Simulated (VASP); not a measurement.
Set up this calculation in VASP 6.6.1, as the native input.

- Task: single point
- Functional: r2SCAN
- Dispersion: rVV10
- Potentials or basis: VASP PAW PBE potentials, release 64 (S, Mo_sv, Se, B, P)
- Cutoff: 460 eV
- k mesh: 12 × 12 × 1
- Occupations: gaussian, width 0.04 eV
- Spin: no spin polarisation
- Dipole correction: yes
- Further INCAR settings: ALGO = Normal; EDIFF = 1e-06; NBANDS = 25

The system is BMoPSeS (an interface model).

```
S Mo Se B P
1.0
     3.21942    0.00000    0.00000
    -1.60971    2.78810    0.00000
     0.00000    0.00000   21.40000
S Mo Se B P
1 1 1 1 1
Direct
  0.66667 0.33333 0.33879
  0.33333 0.66667 0.41021
  0.66667 0.33333 0.48951
  0.33333 0.66667 0.66649
  0.66667 0.33333 0.66650
```

The input as run:

POSCAR

```
BMoPSeS
1.0
    3.2194158347      0.0000000000      0.0000000000
   -1.6097079173      2.7880958982      0.0000000000
    0.0000000000      0.0000000000     21.4000000000
S Mo Se B P
1 1 1 1 1
Direct
    0.6666666667      0.3333333333      0.3387853810
    0.3333333333      0.6666666667      0.4102106226
    0.6666666667      0.3333333333      0.4895077467
    0.3333333333      0.6666666667      0.6664942571
    0.6666666667      0.3333333333      0.6664973198
```

INCAR.step1

```
SYSTEM = BMoPSeS
PREC = Accurate
ENCUT = 460
ISMEAR = 0
SIGMA = 0.04
LREAL = .FALSE.
LASPH = .TRUE.
NELM = 120
LDIPOL = .TRUE.
IDIPOL = 3
DIPOL = 0.5 0.5 0.514
NBANDS = 25
GGA = PE
ALGO = Normal
EDIFF = 1E-5
LWAVE = .TRUE.
LCHARG = .FALSE.
GGA_COMPAT = .FALSE.
NELMDL = -8
```

INCAR.step2

```
SYSTEM = BMoPSeS
PREC = Accurate
ENCUT = 460
EDIFF = 1E-6
ISMEAR = 0
SIGMA = 0.04
LREAL = .FALSE.
LASPH = .TRUE.
NELM = 120
ALGO = Normal
ISIF = 2
LWAVE = .FALSE.
LCHARG = .FALSE.
LDIPOL = .TRUE.
IDIPOL = 3
DIPOL = 0.5 0.5 0.514
METAGGA = R2SCAN
LMIXTAU = .TRUE.
LUSE_VDW = .TRUE.
IVDW_NL = 2
BPARAM = 11.95
CPARAM = 0.0093
NBANDS = 25
ISTART = 1
GGA_COMPAT = .FALSE.
```

KPOINTS

```
Automatic mesh
0
G
  12 12 1
  0 0 0
```

Potentials or basis: VASP PAW PBE potentials, release 64 (S, Mo_sv, Se, B, P).

Run with:

```sh
$ cat potpaw_PBE.64/S/POTCAR potpaw_PBE.64/Mo_sv/POTCAR potpaw_PBE.64/Se/POTCAR potpaw_PBE.64/B/POTCAR potpaw_PBE.64/P/POTCAR > POTCAR
$ cp INCAR.step1 INCAR
$ mpirun -np 1 vasp_std > vasp.out
$ cp INCAR.step2 INCAR
$ mpirun -np 1 vasp_std > vasp.out
```

It gave:

```json
{
  "Largest force": "0.071 eV/Å",
  "Band gap on the k mesh": "1.05 eV"
}
```

Caveat: the PAW data sets were made with another functional, which shifts forces and pressure a little.

Wall time 13 min on 1 thread of Intel Xeon 8481C, with other jobs on the host, peak memory 0.68 GiB.
